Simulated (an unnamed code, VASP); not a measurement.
## Ni: VASP beside the unnamed code

```
Ni
1.0
    -2.97942    2.97985    1.22978
     2.97985   -2.97942    1.22978
     1.54967    1.54967   -1.22900
Ni
2
Direct
  0.00002 0.99998 0.00000
  0.74998 0.25002 0.50000
```

Alike in both runs: task single point; functional LDA; k mesh 17 × 17 × 17; occupations fermi-dirac, width 0.1 eV; no spin polarisation.

```csv
,VASP,unnamed code
version,VASP 6.6.1,unnamed code
potentials or method,"VASP PAW LDA potentials, release 64 (Ni), cutoff 520 eV","plane waves (420 eV) with PAW, scalar-relativistic"
valence electrons in the cell,20,36
```

The unnamed code gave:

* pressure (GPa): -21.4
* traceless stress, the component that is largest in VASP (GPa): 0.59

Which values does VASP return?

Pressure (GPa): -21.1; traceless stress, the component that is largest in VASP (GPa): 0.55.

LDA's correlation is that of Perdew and Zunger in VASP and of Perdew and Wang (1992) in the unnamed code. VASP's potentials hold 20 valence electrons a cell and the unnamed code's 36, so a difference there can come from the potentials and not from the codes.
